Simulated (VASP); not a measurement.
The system is TmSb2Cl2.

```xyz
5
Lattice="5.0792 0.0000 0.0000 0.0000 5.0792 0.0000 0.0000 0.0000 6.0362" Properties=species:S:1:pos:R:3 pbc="T T T"
Tm    0.0000    0.0000    3.0181
Sb    0.0000    2.5396    0.0000
Sb    2.5396    0.0000    0.0000
Cl    0.0000    0.0000    0.0000
Cl    2.5396    2.5396    0.0000
```

The cell was generated, and may not be a known phase.

| Quantity | Value |
| --- | --- |
| Program | VASP 6.6.1 |
| Task | relaxation of cell and atoms |
| Functional | PBE |
| Potentials or basis | VASP PAW PBE potentials, release 64 (Tm, Sb, Cl) |
| Cutoff | 690 eV |
| k mesh | 4 × 4 × 4 |
| Occupations | gaussian, width 0.1 eV |
| Spin | no spin polarisation |

At the start: pressure 13.4 GPa; volume 31.15 Å³/atom.

Problem. How do energy, volume and symmetry change on relaxing?

Solution. Over 8 steps the energy falls by 613.9 meV/atom and the volume is 35.52 Å³/atom (+14.1 %); space group P4/mmm (No. 123, to 0.1 Å) before and after.

Step by step:
```
step  energy change (eV)  largest force (eV/Å)  pressure (GPa)  volume (Å³)
   1              0.0000                0.0000           13.41       155.73
   2             -2.4679                0.0000           -3.56       218.15
   3             -2.6541                0.0000           -1.52       197.72
   4             -2.6575                0.0000           -1.84       199.93
   5             -2.9100                0.0000           -1.35       190.06
   6             -3.0638                0.0000           -0.37       179.67
   7             -3.0686                0.0000            0.02       176.73
   8             -3.0695                0.0000           -0.11       177.62
```

Final structure:
```
Tm Sb Cl
1.0
     5.86289    0.00000    0.00000
     0.00000    5.86289    0.00000
     0.00000    0.00000    5.16738
Tm Sb Cl
1 2 2
Direct
  0.00000 0.00000 0.50000
  0.00000 0.50000 0.00000
  0.50000 0.00000 0.00000
  0.00000 0.00000 0.00000
  0.50000 0.50000 0.00000
```

Caveat: a cell axis changed by over 15 % at a fixed basis, so the end point is rough; an odd number of electrons without spin polarisation forces a metal; a magnetic or distorted state may lie lower; the run has no spin polarisation; semilocal functionals describe open f shells poorly, which spoils levels, moments and volumes.

The PBE cell relaxation behind this (5 atoms in its input) took 70 min of wall time on 4 MPI ranks of Intel Xeon Platinum 8259CL (Skylake/Cascade Lake). Command: `mpirun -np 4 vasp_std > vasp.out`. The host was shared, so the time is rough.
